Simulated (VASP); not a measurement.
# BaB2 (P6/mmm) in VASP: further runs, part 2 of 2

VASP 6.6.1.

## Step 4: Single point, r2SCAN

File POSCAR:

```
BaB2
1.0
    3.2556867360      0.0000000000      0.0000000000
   -1.6278433680      2.8195074202      0.0000000000
    0.0000000000      0.0000000000      4.9788888758
Ba B
1 2
Direct
    0.0000000000      0.0000000000      0.0000000000
    0.3333333333      0.6666666667      0.5000000000
    0.6666666667      0.3333333333      0.5000000000
```

File INCAR.step1:

```
ALGO = Normal
EDIFF = 1E-4
ENCUT = 520
GGA = PE
ISMEAR = 0
LASPH = True
LCHARG = False
LREAL = False
LWAVE = True
NBANDS = 15
NELM = 100
PREC = Accurate
SIGMA = 0.05
```

File INCAR.step2:

```
ALGO = Normal
EDIFF = 1E-6
ENCUT = 520
ISIF = 2
ISMEAR = 0
ISTART = 1
LASPH = True
LCHARG = False
LMIXTAU = True
LREAL = False
LWAVE = False
METAGGA = R2SCAN
NBANDS = 15
NELM = 100
PREC = Accurate
SIGMA = 0.05
```

File KPOINTS:

```
k-points
0
Gamma
  12 12 8
```

Potentials or basis: VASP PAW PBE potentials, release 64 (Ba_sv, B).

Launch:

```console
> cat potpaw_PBE.64/Ba_sv/POTCAR potpaw_PBE.64/B/POTCAR > POTCAR
> cp INCAR.step1 INCAR
> mpirun -np 1 vasp_std > vasp.out
> cp INCAR.step2 INCAR
> mpirun -np 1 vasp_std > vasp.out
```

OUTCAR:

```text
EDIFF = 1E-6
   ENCUT = 520
   ISIF = 2
   ISMEAR = 0
   ISTART = 1
   LASPH = True
   LREAL = False
   METAGGA = R2SCAN
   NELM = 100
   PREC = Accurate

 ion  position               nearest neighbor table
   1  0.000  0.000  0.000-   2 3.12   3 3.12   2 3.12   3 3.12   3 3.12   3 3.12   2 3.12   2 3.12
                             3 3.12   3 3.12   2 3.12   2 3.12
   2  0.333  0.667  0.500-   3 1.88   3 1.88   3 1.88   1 3.12   1 3.12   1 3.12   1 3.12   1 3.12
                             1 3.12
   3  0.667  0.333  0.500-   2 1.88   2 1.88   2 1.88   1 3.12   1 3.12   1 3.12   1 3.12   1 3.12
                             1 3.12

  LATTYP: Found a hexagonal cell.
 ALAT       =     3.2556867360
 C/A-ratio  =     1.5292899101

  Lattice vectors:

 A1 = (   3.2556867360,   0.0000000000,   0.0000000000)
 A2 = (  -1.6278433680,   2.8195074202,   0.0000000000)
 A3 = (   0.0000000000,   0.0000000000,   4.9788888758)

Analysis of symmetry for initial positions (statically):
=====================================================================
 Subroutine PRICEL returns:
 Original cell was already a primitive cell.

 Routine SETGRP: Setting up the symmetry group for a
 hexagonal supercell.

 Subroutine GETGRP returns: Found 24 space group operations
 (whereof 24 operations were pure point group operations)
 out of a pool of 24 trial point group operations.

The static configuration has the point symmetry D_6h.

Analysis of symmetry for dynamics (positions and initial velocities):
=====================================================================
 Subroutine PRICEL returns:
 Original cell was already a primitive cell.

 Routine SETGRP: Setting up the symmetry group for a
 hexagonal supercell.

 Subroutine GETGRP returns: Found 24 space group operations
 (whereof 24 operations were pure point group operations)
 out of a pool of 24 trial point group operations.

The dynamic configuration has the point symmetry D_6h.

 Subroutine INISYM returns: Found 24 space group operations
 (whereof 24 operations are pure point group operations),
 and found     1 'primitive' translations

----------------------------------------------------------------------------------------

                                     Primitive cell

  volume of cell :      45.7034

  direct lattice vectors                    reciprocal lattice vectors
     3.255686736  0.000000000  0.000000000     0.307154859  0.177335940  0.000000000
    -1.627843368  2.819507420  0.000000000     0.000000000  0.354671881  0.000000000
     0.000000000  0.000000000  4.978888876     0.000000000  0.000000000  0.200848026

  length of vectors
     3.255686736  3.255686736  4.978888876     0.354671881  0.354671881  0.200848026

  position of ions in fractional coordinates (direct lattice)
     0.000000000  0.000000000  0.000000000
     0.333333333  0.666666667  0.500000000
     0.666666667  0.333333333  0.500000000

  ion indices of the primitive-cell ions
   primitive index   ion index
                 1           1
                 2           2
                 3           3

----------------------------------------------------------------------------------------

 KPOINTS: k-points

Automatic generation of k-mesh.
 Grid dimensions read from file:
 generate k-points for:   12   12    8

 Generating k-lattice:

  Cartesian coordinates                     Fractional coordinates (reciprocal lattice)
     0.025596238  0.014777995  0.000000000     0.083333333  0.000000000  0.000000000
[... 47 lines left out ...]
   NGX,Y,Z   is equivalent  to a cutoff of  12.26, 12.26, 13.36 a.u.
   NGXF,Y,Z  is equivalent  to a cutoff of  24.51, 24.51, 26.71 a.u.
 SYSTEM =  unknown system
   PREC   = accura    normal or accurate (medium, high low for compatibility)
   ISTART =      1    job   : 0-new  1-cont  2-samecut
   ICHARG =      0    charge: 1-file 2-atom 10-const
   ISPIN  =      1    spin polarized calculation?
   LNONCOLLINEAR =      F non collinear calculations
   LSORBIT =      F    spin-orbit coupling
   LASPH  =      T    aspherical Exc in radial PAW
   ENCUT  =  520.0 eV  38.22 Ry    6.18 a.u.   6.05  6.05  9.26*2*pi/ulx,y,z
   NELM   =    100;   NELMIN=  2; NELMDL=  0     # of ELM steps
   EDIFF  = 0.1E-05   stopping-criterion for ELM
   LREAL  =      F    real-space projection
   EDIFFG = 0.1E-04   stopping-criterion for IOM
   NSW    =      0    number of steps for IOM
   IBRION =     -1    ionic relax: 0-MD 1-quasi-New 2-CG
   NFREE  =      0    steps in history (QN), initial steepest desc. (CG)
   ISIF   =      2    stress and relaxation
   ISYM   =      2    0-nonsym 1-usesym 2-fastsym
   POTIM  = 0.5000    time-step for ionic-motion
   TEBEG  =    0.0;   TEEND  =   0.0 temperature during run
   PSTRESS=    0.0 pullay stress
   NELECT =      16.0000    total number of electrons
   NUPDOWN=      -1.0000    fix difference up-down
   EMIN   =  10.00;   EMAX   =-10.00  energy-range for DOS
   EFERMI =   0.00;   METHOD = LEGACY
   ISMEAR =     0;   SIGMA  =   0.05  broadening in eV -4-tet -1-fermi 0-gaus
   EFERMI_NEDOS =   21; number of points for ismear=-14 and -15
   IALGO  =     38    algorithm
   IMIX   =      4    mixing-type and parameters
     AMIX     =   0.40;   BMIX     =  1.00
     AMIX_MAG =   1.60;   BMIX_MAG =  1.00
  volume/ion in A,a.u.               =      15.23       102.81
  Fermi-wavevector in a.u.,A,eV,Ry     =   1.153804  2.180374 18.112944  1.331264
  Thomas-Fermi vector in A             =   2.290445
   LORBIT       =      0    0 simple, 1 ext, 2 COOP (PROOUT), +10 PAW based schemes
   METAGGA = R2SCAN    functional components
   LHFCALC =     F    Hartree Fock is set to
   AEXX    =    0.0000 exact exchange contribution
   IVDW    =     0    specifies the selected vdW correction
   LEPSILON=     F    determine dielectric tensor
   LRPA    =     F    only Hartree local field effects (RPA)
 non-spin polarized calculation
 Gauss-broadening in eV      SIGMA  =   0.05
  energy-cutoff  :      520.00
  volume of cell :       45.70
 maximum number of plane-waves:      1251
   NGX = 13   NGY = 13   NGZ = 19

 number of electron      16.0000001 magnetization

 Free energy of the ion-electron system (eV)
  ---------------------------------------------------
  ext. energy  EPLUGINS =         0.00000000
  ---------------------------------------------------
  free energy    TOTEN  =       -39.98729604 eV

  energy without entropy =      -39.98638672  energy(sigma->0) =      -39.98684138

 E-fermi :   4.6953     XC(G=0): -11.3474

 val. band max:        4.6813412998   @ k =   0.4167   0.1667   0.5000
 cond. band min:       4.7256884992   @ k =   0.2500   0.2500   0.5000
 fundamental gap:      0.0443471994
 Fermi energy:         4.6953377450

 k-point     1 :       0.0000    0.0000    0.0000
  band No.  band energies     occupation
      1     -24.8000      2.00000
      2      -9.5344      2.00000
      3      -7.2817      2.00000
      4      -7.2817      2.00000
      5      -5.9080      2.00000
      6       3.7265      2.00000
      7       5.2593      0.00000
      8       5.3115      0.00000
      9       5.3115      0.00000
     10       8.8129      0.00000
     11       8.8129      0.00000
     12      11.3814      0.00000
     13      12.1788      0.00000
     14      12.1788      0.00000
[... 401 lines left out ...]
      2     -10.6654      2.00000
      3      -8.7856      2.00000
      4      -8.0817      2.00000
      5      -3.9582      2.00000
      6       0.5997      2.00000
      7       2.8074      2.00000
      8       3.9256      2.00000
      9       4.5452      1.99998
     10       8.3197      0.00000
     11      10.8079      0.00000
     12      11.1408      0.00000
     13      12.0519      0.00000
     14      12.2492      0.00000
     15      12.9641      0.00000

 [... further k-points ...]

------------------------ aborting loop because EDIFF is reached ----------------------------------------

  FORCE on cell =-STRESS in cart. coord.  units (eV):
  Direction    XX          YY          ZZ          XY          YZ          ZX
  --------------------------------------------------------------------------------------
  -------------------------------------------------------------------------------------
  Total        0.7293752      0.7293752      1.0493257      0.0000000     -0.0000000      0.0000000
  in kB       25.5689741     25.5689741     36.7851579      0.0000000     -0.0000000      0.0000000
  external PRESSURE =      29.3077020 kB  Pullay stress =       0.0000000 kB

 VOLUME and BASIS-vectors are now :
 -----------------------------------------------------------------------------
  energy-cutoff  :      520.00
  volume of cell :       45.70
      direct lattice vectors                 reciprocal lattice vectors
     3.255686736  0.000000000  0.000000000     0.307154859  0.177335940  0.000000000
    -1.627843368  2.819507420  0.000000000     0.000000000  0.354671881  0.000000000
     0.000000000  0.000000000  4.978888876     0.000000000  0.000000000  0.200848026

 POSITION                                       TOTAL-FORCE (eV/Angst)
 -----------------------------------------------------------------------------------
      0.00000      0.00000      0.00000         0.000000      0.000000      0.000000
     -0.00000      1.87967      2.48944         0.000000      0.000000      0.000000
      1.62784      0.93984      2.48944        -0.000000      0.000000      0.000000
 -----------------------------------------------------------------------------------
    total drift:                               -0.000000      0.000000      0.000000

  FREE ENERGIE OF THE ION-ELECTRON SYSTEM (eV)
  ---------------------------------------------------
  free  energy   TOTEN  =       -39.9872960389 eV

  energy  without entropy=      -39.9863867216  energy(sigma->0) =      -39.98684138
```

It took 2.2 min on 1 thread of Intel Xeon Platinum 8488C (Sapphire Rapids), shared host; peak memory 0.21 GiB.

Results:

```
Free energy            : -39.9873 eV
Pressure               : 2.9 GPa
Band gap on the k mesh : zero (bands 8 and 9 overlap by 2.42 eV)
```

Caveat: the PAW data sets were made with another functional, which shifts forces and pressure a little; spin-orbit coupling is left out, which moves the levels of the heavy elements.

## Step 5: Overview

| task | level | cell | k mesh | cutoff (eV) | gap on the mesh (eV) | pressure (GPa) |
| --- | --- | --- | --- | --- | --- | --- |
| single point | PBE | a = 3.274, b = 3.274, c = 4.928 Å, angles 90.0, 90.0, 120.0°, 3 atoms | 10 × 10 × 8 | 520 | none | 2.2 |
| relaxation of cell and atoms | PBE | relaxed from a = 4.038, b = 4.038, c = 4.372 Å, angles 90.0, 90.0, 120.0°, 3 atoms | 10 × 10 × 8 | 600 | none | 0.0 |
| single point | r2SCAN | a = 3.256, b = 3.256, c = 4.979 Å, angles 90.0, 90.0, 120.0°, 3 atoms | 12 × 12 × 8 | 520 | none | 2.9 |

Alike in all rows: potentials or basis VASP PAW PBE potentials, release 64 (Ba_sv, B); no spin polarisation; smearing gaussian 0.05 eV.

Caveats: spin-orbit coupling is left out, which moves the levels of the heavy elements; the PAW data sets were made with another functional, which shifts forces and pressure a little (at least some runs).

Absolute energies hang on the potentials; compare differences alone.

The gap in the log of VASP goes by the Fermi energy; the results here count the filled bands.